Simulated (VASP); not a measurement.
Au:

```
CELL_PARAMETERS angstrom
0.00000 2.07827 2.07827
2.07827 0.00000 2.07827
2.07827 2.07827 0.00000
ATOMIC_POSITIONS crystal
Au 0.00000 0.00000 0.00000
```

Base run:

| Item | Value |
| --- | --- |
| Program | VASP 6.6.1 |
| Functional | PBEsol |
| Potentials or basis | VASP PAW PBE potentials, release 64 (Au) |
| Cutoff | 520 eV |
| k mesh | 14 × 14 × 14 |
| Occupations | fermi-dirac, width 0.03 eV |
| Spin | no spin polarisation |

Its results: band gap on the k mesh zero (an odd number of electrons rules out a gap without spin polarisation); pressure -8.4 GPa.

Problem. The run is repeated on the same cell with these changes: functional from PBEsol to r2SCAN. What comes out?

Solution. Band gap on the k mesh zero (an odd number of electrons rules out a gap without spin polarisation); pressure -3.1 GPa.

Caveats: the cell stands under tension; the PAW data sets were made with another functional, which shifts forces and pressure a little; spin-orbit coupling is left out, which moves the levels of the heavy elements.

Timing: of two timed runs behind this, the shorter needed 13 s of wall time and the longer 1.7 min, on one MPI rank of Intel Xeon 8259CL. Launch command: `mpirun -np 1 vasp_std > vasp.out`. The hosts were shared with other jobs.
